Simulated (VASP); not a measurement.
# GaAs in VASP: a series of runs, part 2 of 2

VASP 6.6.1. Earlier steps stand in the parts before.

## (4) Single point, PBEsol

This run uses another cell than the first one, of 22.65 Å³/atom, 0.961 times its volume.

The input, INCAR:

```
SYSTEM = GaAs
  PREC = Accurate
  ENCUT = 520
  EDIFF = 1E-6
  ISMEAR = 0
  SIGMA = 0.05
  LREAL = .False.
  LASPH = .True.
  NELM = 100
  ALGO = Normal
  ISIF = 2
  LWAVE = .False.
  LCHARG = .False.
  GGA = PS
  NBANDS = 16
```

The input, KPOINTS:

```
Automatic mesh
0
Gamma
  10 10 10
  0 0 0
```

The input, POSCAR:

```
GaAs
1.0
    0.0282952819      2.8295281948      2.8295281948
    2.8578234767      0.0000000000      2.8578234767
    2.8295281948      2.8295281948      0.0282952819
Ga As
1 1
Direct
    0.0000000000      0.0000000000      0.0000000000
    0.7500000000      0.7500000000      0.7500000000
```

Potentials or basis: VASP PAW PBE potentials, release 64 (Ga_d, As).

Launch:

```console
$ cat potpaw_PBE.64/Ga_d/POTCAR potpaw_PBE.64/As/POTCAR > POTCAR
$ mpirun -np 1 vasp_std > vasp.out
```

OUTCAR:

```text
SYSTEM = GaAs
   PREC = Accurate
   ENCUT = 520
   EDIFF = 1E-6
   ISMEAR = 0
   LREAL = .False.
   LASPH = .True.
   NELM = 100
   ISIF = 2
   GGA = PS

 ion  position               nearest neighbor table
   1  0.000  0.000  0.000-   2 2.43   2 2.43   2 2.47   2 2.47
   2  0.750  0.750  0.750-   1 2.43   1 2.43   1 2.47   1 2.47

  LATTYP: Found a body centered orthorhombic cell.
 ALAT       =     3.9615415768
 B/A-ratio  =     1.0202020202
 C/A-ratio  =     1.4284985478

  Lattice vectors:

 A1 = (   0.0282952819,  -2.8295281948,   2.8295281948)
 A2 = (  -0.0282952819,  -2.8295281948,  -2.8295281948)
 A3 = (   2.8295281948,   2.8295281948,   0.0282952819)

Analysis of symmetry for initial positions (statically):
=====================================================================
 Subroutine PRICEL returns:
 Original cell was already a primitive cell.

 Routine SETGRP: Setting up the symmetry group for a
 body centered orthorhombic supercell.

 Subroutine GETGRP returns: Found  4 space group operations
 (whereof  4 operations were pure point group operations)
 out of a pool of  8 trial point group operations.

[... 157 lines left out ...]
  ext. energy  EPLUGINS =         0.00000000
  ---------------------------------------------------
  free energy    TOTEN  =        -9.08726883 eV

  energy without entropy =       -9.08726883  energy(sigma->0) =       -9.08726883

 E-fermi :   4.0085     XC(G=0):  -9.7607

 val. band max:        3.8087288711   @ k =   0.0000   0.0000   0.0000
 cond. band min:       4.2104586594   @ k =   0.0000   0.0000   0.0000
 fundamental gap:      0.4017297883
 Fermi energy:         4.0085089011

 k-point     1 :       0.0000    0.0000    0.0000
  band No.  band energies     occupation
      1     -10.9936      2.00000
      2     -10.9919      2.00000
      3     -10.9896      2.00000
      4     -10.9122      2.00000
      5     -10.9120      2.00000
      6      -8.9552      2.00000
[... 433 lines left out ...]
      3     -10.9659      2.00000
      4     -10.9133      2.00000
      5     -10.9115      2.00000
      6      -7.2866      2.00000
[... 8 lines left out ...]
     15      13.8419      0.00000
     16      15.7153      0.00000

 [... further k-points ...]
[... 5 lines left out ...]
  --------------------------------------------------------------------------------------
  -------------------------------------------------------------------------------------
  Total        0.0594645      0.0543743      0.0594645     -0.0000000      0.0000000     -0.4260562
  in kB        2.1030021      1.9229831      2.1030021     -0.0000000      0.0000000    -15.0677638
  external PRESSURE =       2.0429957 kB  Pullay stress =       0.0000000 kB

 VOLUME and BASIS-vectors are now :
 -----------------------------------------------------------------------------
  energy-cutoff  :      520.00
  volume of cell :       45.30
      direct lattice vectors                 reciprocal lattice vectors
     0.028295282  2.829528195  2.829528195    -0.178492834  0.176707905  0.178492834
     2.857823477  0.000000000  2.857823477     0.174958322 -0.176707905  0.174958322
     2.829528195  2.829528195  0.028295282     0.178492834  0.176707905 -0.178492834

 POSITION                                       TOTAL-FORCE (eV/Angst)
 -----------------------------------------------------------------------------------
      0.00000      0.00000      0.00000         0.000000     -0.145488      0.000000
      4.28674      4.24429      4.28674        -0.000000      0.145488     -0.000000
 -----------------------------------------------------------------------------------
    total drift:                                0.000000      0.000171     -0.000000

  FREE ENERGIE OF THE ION-ELECTRON SYSTEM (eV)
  ---------------------------------------------------
  free  energy   TOTEN  =        -9.0872688339 eV

  energy  without entropy=       -9.0872688339  energy(sigma->0) =       -9.08726883
```

Wall time 57 s (1 thread of Intel Xeon 6975P-C (Granite Rapids), shared host); peak memory 0.26 GiB.

Results:

```
Free energy            : -9.0873 eV
Pressure               : 0.2 GPa
Largest force          : 0.145 eV/Å
Band gap on the k mesh : 0.40 eV, direct
```

Forces in eV/Å, atoms in the order of the input:
```
Ga   0.000 -0.145  0.000
As   0.000  0.145  0.000
```

Levels at points of the mesh, in eV from the valence-band top:
| k point | band 5 | band 6 | band 7 | band 8 | band 9 | band 10 | band 11 | band 12 | band 13 | band 14 |
| --- | --- | --- | --- | --- | --- | --- | --- | --- | --- | --- |
| (0.00, 0.00, 0.00) | -14.72 | -12.76 | -0.06 | -0.04 | 0.00 | 0.40 | 3.52 | 3.67 | 3.80 | 7.36 |
| (0.50, 0.00, 0.00) | -14.72 | -10.94 | -6.71 | -1.22 | -1.21 | 0.82 | 4.44 | 4.59 | 7.51 | 10.26 |
| (0.00, 0.50, 0.00) | -14.72 | -11.04 | -6.68 | -1.13 | -1.13 | 0.96 | 4.51 | 4.67 | 7.59 | 10.16 |
| (0.50, 0.50, 0.00) | -14.71 | -10.25 | -6.87 | -2.72 | -2.72 | 1.33 | 1.54 | 10.01 | 10.06 | 10.88 |
| (0.50, 0.00, 0.50) | -14.71 | -10.26 | -6.87 | -2.81 | -2.62 | 1.28 | 1.60 | 10.06 | 10.09 | 10.82 |

Caveat: the PAW data sets were made with another functional, which shifts forces and pressure a little. A k mesh can miss the band edges.

## (5) The runs side by side

| cell | gap on the mesh (eV) | pressure (GPa) | largest force (eV/Å) |
| --- | --- | --- | --- |
| a = 4.054 Å, angles 60.0°, 2 atoms | 0.15 | -2.3 | - |
| a = 4.002 Å, angles 60.0°, 2 atoms | 0.37 | 0.2 | 0.18 |
| a = 4.002, b = 4.042 Å, angles 59.7, 59.3, 59.7°, 2 atoms | 0.40 | 0.2 | 0.15 |

Alike in all rows: task single point; level PBEsol; potentials or basis VASP PAW PBE potentials, release 64 (Ga_d, As); no spin polarisation; k mesh 10 × 10 × 10; cutoff (eV) 520; smearing gaussian 0.05 eV.

Caveats: the PAW data sets were made with another functional, which shifts forces and pressure a little.

Absolute energies hang on the potentials; compare differences alone.
